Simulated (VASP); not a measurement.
Input of a VASP 6.6.1 run:

Contents of INCAR:

```
SYSTEM = LaH3
PREC = Accurate ; ENCUT = 500
EDIFF = 1E-6 ; ISMEAR = 1
SIGMA = 0.02 ; LREAL = .FALSE.
LASPH = .TRUE. ; NELM = 200
ALGO = Normal ; ISIF = 2
LWAVE = .FALSE. ; LCHARG = .FALSE.
GGA = PS ; NBANDS = 15
GGA_COMPAT = .FALSE. ; LMAXMIX = 6
```

File KPOINTS:

```
Automatic mesh
0
G
  7 7 7
  0 0 0
```

Contents of POSCAR:

```
LaH3
1.0
    0.0000000000      2.7505682204      2.7505682204
    2.7505682204      0.0000000000      2.7505682204
    2.7505682204      2.7505682204      0.0000000000
La H
1 3
Direct
    0.0000000000      0.0000000000      0.0000000000
    0.5000000000      0.5000000000      0.5000000000
    0.7500000000      0.7500000000      0.7500000000
    0.2500000000      0.2500000000      0.2500000000
```

Potentials or basis: VASP PAW PBE potentials, release 64 (La, H).

Launch:

```sh
$ cat potpaw_PBE.64/La/POTCAR potpaw_PBE.64/H/POTCAR > POTCAR
$ mpirun -np 1 vasp_std > vasp.out
```

Q: Predict the band gap on the k mesh.

A: Zero (bands 7 and 8 overlap by 0.13 eV).

Q: What does it give for the pressure?

A: -0.2 GPa.

Caveat: the PAW data sets were made with another functional, which shifts forces and pressure a little; spin-orbit coupling is left out, which moves the levels of the heavy elements.

The PBEsol single point behind this (4 atoms in its input) took 18 s of wall time on one MPI rank of Intel Xeon 8481C. The host was shared, so the time is rough.
